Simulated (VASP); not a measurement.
# CO2 (P4_2/mnm) in VASP: notebook, part 2 of 2

VASP 6.6.1.

## 3. Relaxation of cell and atoms, PBEsol

This run uses another cell than the first one, of 9.13 Å³/atom.

INCAR

```
SYSTEM = CO2
PREC = Accurate ; ENCUT = 600
EDIFF = 1E-7 ; ISMEAR = 0
SIGMA = 0.02 ; LREAL = .False.
LASPH = .True. ; NELM = 120
ALGO = Normal ; ISIF = 3
LWAVE = .False. ; LCHARG = .False.
GGA = PS ; IBRION = 2
NSW = 50 ; EDIFFG = -0.01
GGA_COMPAT = .False. ; NELMIN = 4
```

KPOINTS

```
regular mesh
0
Gamma
  5 5 10
  0 0 0
```

POSCAR

```
CO2
1.0
    5.0631827101      0.0000000000      0.0000000000
    0.0000000000      5.0631827101      0.0000000000
    0.0000000000      0.0000000000      2.1363836642
C O
2 4
Direct
    0.0000000000      0.0000000000      0.0000000000
    0.5000000000      0.5000000000      0.5000000000
    0.3611861920      0.3611861920      0.0000000000
    0.1388138080      0.8611861920      0.5000000000
    0.6388138080      0.6388138080      0.0000000000
    0.8611861920      0.1388138080      0.5000000000
```

Potentials or basis: VASP PAW PBE potentials, release 64 (C, O).

On the command line:

```sh
$ cat potpaw_PBE.64/C/POTCAR potpaw_PBE.64/O/POTCAR > POTCAR
$ mpirun -np 1 vasp_std > vasp.out
```

Run time: 4.2 min. Hardware: 1 thread of Intel Xeon 8481C, shared host; peak memory 0.19 GiB.

It converged, with:

```
Free energy                           : -39.8626 eV
Relaxed volume                        : 8.85 Å³/atom
Relaxed cell                          : a = 4.979 Å, b = 4.979 Å, c = 2.142 Å, α = 90.00°, β = 90.00°, γ = 90.00°
Space group after relaxing (to 0.1 Å) : P4_2/mnm (No. 136)
Energy gained by relaxing             : 0.9 meV/atom
Ionic steps                           : 9
Pressure after relaxing               : 0.1 GPa
Largest force after relaxing          : 0.009 eV/Å
Band gap on the k mesh                : 0.79 eV (least direct gap 1.27 eV)
```

Forces on the atoms (eV/Å):
```
C    0.000  0.000  0.000
C    0.000  0.000  0.000
O   -0.006 -0.006  0.000
O    0.006 -0.006  0.000
O    0.006  0.006  0.000
O   -0.006  0.006  0.000
```

The path:
```
step  energy change (eV)  largest force (eV/Å)  pressure (GPa)  volume (Å³)
   1              0.0000                0.1790            0.90        54.77
   2              0.0062                0.3977           -3.21        55.18
   3             -0.0017                0.0061           -0.42        54.90
   4             -0.0022                0.0704           -0.58        54.77
   5             -0.0022                0.0737           -0.58        54.77
   6             -0.0025                0.0706           -0.56        54.69
   7             -0.0034                0.0610           -0.47        54.46
   8             -0.0048                0.0426           -0.29        54.00
   9             -0.0056                0.0086            0.13        53.10
```

Final structure:
```
C O
1.0
     4.97901    0.00000    0.00000
     0.00000    4.97901    0.00000
     0.00000    0.00000    2.14188
C O
2 4
Cartesian
  4.9790 4.9790 0.0000
  2.4895 2.4895 1.0709
  1.7856 1.7856 0.0000
  0.7039 4.2751 1.0709
  3.1934 3.1934 0.0000
  4.2751 0.7039 1.0709
```

Levels at points of the mesh, in eV from the valence-band top:
```
           k point  band 13  band 14  band 15  band 16  band 17  band 18  band 19  band 20
(0.00, 0.00, 0.00)    -2.41    -1.53     0.00     0.00     5.13     5.35     5.35     7.83
(0.00, 0.00, 0.50)    -1.24    -1.24    -0.87    -0.87     1.55     1.55     5.51     5.51
```

Caveat: semilocal functionals underestimate gaps, and a narrow one can read as zero; the PAW data sets were made with another functional, which shifts forces and pressure a little.

## 4. Single point, PBEsol

This run uses another cell than the first one, of 9.13 Å³/atom.

INCAR

```
SYSTEM = CO2
PREC = Accurate ; ENCUT = 600
EDIFF = 1E-6 ; ISMEAR = 0
SIGMA = 0.02 ; LREAL = .FALSE.
LASPH = .TRUE. ; NELM = 120
ALGO = Normal ; ISIF = 2
LWAVE = .FALSE. ; LCHARG = .TRUE.
GGA = PS ; LELF = .TRUE.
LVHAR = .TRUE. ; NBANDS = 25
GGA_COMPAT = .FALSE.
```

KPOINTS

```
regular mesh
0
G
  5 5 10
  0 0 0
```

POSCAR

```
CO2
1.0
    5.0625433456      0.0000000000      0.0000000000
    0.0000000000      5.0625433456      0.0000000000
    0.0000000000      0.0000000000      2.1363122592
C O
2 4
Direct
    0.0000000000      0.0000000000      0.0000000000
    0.5000000000      0.5000000000      0.5000000000
    0.3611426083      0.3611426083      0.0000000000
    0.1388573917      0.8611426083      0.5000000000
    0.6388573917      0.6388573917      0.0000000000
    0.8611426083      0.1388573917      0.5000000000
```

Potentials or basis: VASP PAW PBE potentials, release 64 (C, O).

On the command line:

```sh
$ cat potpaw_PBE.64/C/POTCAR potpaw_PBE.64/O/POTCAR > POTCAR
$ mpirun -np 1 vasp_std > vasp.out
```

OUTCAR:

```text
SYSTEM = CO2
   PREC = Accurate
   ENCUT = 600
   EDIFF = 1E-6
   ISMEAR = 0
   LREAL = .FALSE.
   LASPH = .TRUE.
   NELM = 120
   ISIF = 2
   GGA = PS

 ion  position               nearest neighbor table
   1  0.000  0.000  0.000-   4 1.46   6 1.46   4 1.46   6 1.46
   2  0.500  0.500  0.500-   3 1.46   5 1.46   3 1.46   5 1.46
   3  0.361  0.361  0.000-   2 1.46   2 1.46
   4  0.139  0.861  0.500-   1 1.46   1 1.46
   5  0.639  0.639  0.000-   2 1.46   2 1.46
   6  0.861  0.139  0.500-   1 1.46   1 1.46

  LATTYP: Found a simple tetragonal cell.
 ALAT       =     5.0625433456
 C/A-ratio  =     0.4219839937

  Lattice vectors:

 A1 = (   5.0625433456,   0.0000000000,   0.0000000000)
 A2 = (   0.0000000000,   5.0625433456,   0.0000000000)
 A3 = (   0.0000000000,   0.0000000000,   2.1363122592)

Analysis of symmetry for initial positions (statically):
=====================================================================
 Subroutine PRICEL returns:
 Original cell was already a primitive cell.

 Routine SETGRP: Setting up the symmetry group for a
 simple tetragonal supercell.

 Subroutine GETGRP returns: Found 16 space group operations
 (whereof  8 operations were pure point group operations)
 out of a pool of 16 trial point group operations.

The static configuration has the point symmetry D_2h.
 The point group associated with its full space group is D_4h.

Analysis of symmetry for dynamics (positions and initial velocities):
=====================================================================
 Subroutine PRICEL returns:
 Original cell was already a primitive cell.

 Routine SETGRP: Setting up the symmetry group for a
 simple tetragonal supercell.
[... 130 lines left out ...]
   EFERMI_NEDOS =   21; number of points for ismear=-14 and -15
   IALGO  =     38    algorithm
   IMIX   =      4    mixing-type and parameters
     AMIX     =   0.40;   BMIX     =  1.00
     AMIX_MAG =   1.60;   BMIX_MAG =  1.00
  volume/ion in A,a.u.               =       9.13        61.58
  Fermi-wavevector in a.u.,A,eV,Ry     =   1.368750  2.586562 25.490190  1.873476
  Thomas-Fermi vector in A             =   2.494686
   LORBIT       =      0    0 simple, 1 ext, 2 COOP (PROOUT), +10 PAW based schemes
   GGA     = PS    functional components
   LHFCALC =     F    Hartree Fock is set to
   AEXX    =    0.0000 exact exchange contribution
   IVDW    =     0    specifies the selected vdW correction
   LEPSILON=     F    determine dielectric tensor
   LRPA    =     F    only Hartree local field effects (RPA)
 non-spin polarized calculation
 Gauss-broadening in eV      SIGMA  =   0.02
  energy-cutoff  :      600.00
  volume of cell :       54.75
 maximum number of plane-waves:      1848
   NGX = 21   NGY = 21   NGZ =  9

 number of electron      32.0000014 magnetization

 Free energy of the ion-electron system (eV)
  ---------------------------------------------------
  ext. energy  EPLUGINS =         0.00000000
  ---------------------------------------------------
  free energy    TOTEN  =       -39.85704157 eV

  energy without entropy =      -39.85704157  energy(sigma->0) =      -39.85704157

 E-fermi :   1.8507     XC(G=0): -10.4328

 val. band max:        1.6703341517   @ k =   0.2000   0.2000   0.0000
 cond. band min:       2.3492239500   @ k =   0.2000   0.2000   0.5000
 fundamental gap:      0.6788897983
 Fermi energy:         1.8507002507

 k-point     1 :       0.0000    0.0000    0.0000
  band No.  band energies     occupation
      1     -22.7351      2.00000
      2     -22.2916      2.00000
      3     -18.2312      2.00000
      4     -18.2312      2.00000
      5      -6.4142      2.00000
      6      -5.7757      2.00000
[... 661 lines left out ...]
     24      15.0190      0.00000
     25      15.2470      0.00000

 [... further k-points ...]

------------------------ aborting loop because EDIFF is reached ----------------------------------------

  FORCE on cell =-STRESS in cart. coord.  units (eV):
  Direction    XX          YY          ZZ          XY          YZ          ZX
  --------------------------------------------------------------------------------------
  -------------------------------------------------------------------------------------
  Total        0.0696023      0.0696023      0.7579961      0.0000000      0.0000000      0.0000000
  in kB        2.0367218      2.0367218     22.1807041      0.0000000      0.0000000      0.0000000
  external PRESSURE =       8.7513826 kB  Pullay stress =       0.0000000 kB

 VOLUME and BASIS-vectors are now :
 -----------------------------------------------------------------------------
  energy-cutoff  :      600.00
  volume of cell :       54.75
      direct lattice vectors                 reciprocal lattice vectors
     5.062543346  0.000000000  0.000000000     0.197529173  0.000000000  0.000000000
     0.000000000  5.062543346  0.000000000     0.000000000  0.197529173  0.000000000
     0.000000000  0.000000000  2.136312259     0.000000000  0.000000000  0.468096364

 POSITION                                       TOTAL-FORCE (eV/Angst)
 -----------------------------------------------------------------------------------
      0.00000      0.00000      0.00000         0.000000      0.000000     -0.000000
      2.53127      2.53127      1.06816         0.000000      0.000000     -0.000000
      1.82830      1.82830      0.00000        -0.117118     -0.117118      0.000000
      0.70297      4.35957      1.06816         0.117118     -0.117118      0.000000
      3.23424      3.23424      0.00000         0.117118      0.117118     -0.000000
      4.35957      0.70297      1.06816        -0.117118      0.117118     -0.000000
 -----------------------------------------------------------------------------------
    total drift:                                0.000000     -0.000000      0.000000

  FREE ENERGIE OF THE ION-ELECTRON SYSTEM (eV)
  ---------------------------------------------------
  free  energy   TOTEN  =       -39.8570415656 eV

  energy  without entropy=      -39.8570415656  energy(sigma->0) =      -39.85704157
```

It took 27 s on 1 thread of Intel Xeon 8481C, shared host; peak memory 0.19 GiB.

Results:

```
Free energy            : -39.8570 eV
Pressure               : 0.9 GPa
Largest force          : 0.166 eV/Å
Band gap on the k mesh : 0.68 eV (least direct gap 1.14 eV)
```

Forces in eV/Å, atoms in the order of the input:
```
C    0.000  0.000  0.000
C    0.000  0.000  0.000
O   -0.117 -0.117  0.000
O    0.117 -0.117  0.000
O    0.117  0.117  0.000
O   -0.117  0.117  0.000
```

Levels at points of the mesh, in eV from the valence-band top:
```tsv
k point	band 12	band 13	band 14	band 15	band 16	band 17	band 18	band 19	band 20	band 21
(0.00, 0.00, 0.00)	-2.53	-2.53	-1.68	0.00	0.00	5.09	5.31	5.31	7.80	10.85
(0.00, 0.00, 0.50)	-2.40	-1.14	-1.14	-0.88	-0.88	1.36	1.36	5.54	5.54	12.45
```

Caveat: semilocal functionals underestimate gaps, and a narrow one can read as zero; the PAW data sets were made with another functional, which shifts forces and pressure a little.

## 5. The runs side by side

```csv
task,cell,gap on the mesh (eV),pressure (GPa),largest force (eV/Å)
single point,"a = 5.088, b = 5.088, c = 2.147 Å, 6 atoms",0.70,-2.1,0.11
relaxation of cell and atoms,"relaxed from a = 5.063, b = 5.063, c = 2.136 Å, 6 atoms",0.79,0.1,0.01
single point,"a = 5.063, b = 5.063, c = 2.136 Å, 6 atoms",0.68,0.9,0.17
```

Alike in all rows: level PBEsol; potentials or basis VASP PAW PBE potentials, release 64 (C, O); no spin polarisation; k mesh 5 × 5 × 10; cutoff (eV) 600; smearing gaussian 0.02 eV.

Caveats: semilocal functionals underestimate gaps, and a narrow one can read as zero; the PAW data sets were made with another functional, which shifts forces and pressure a little.

Absolute energies hang on the potentials; compare differences alone.
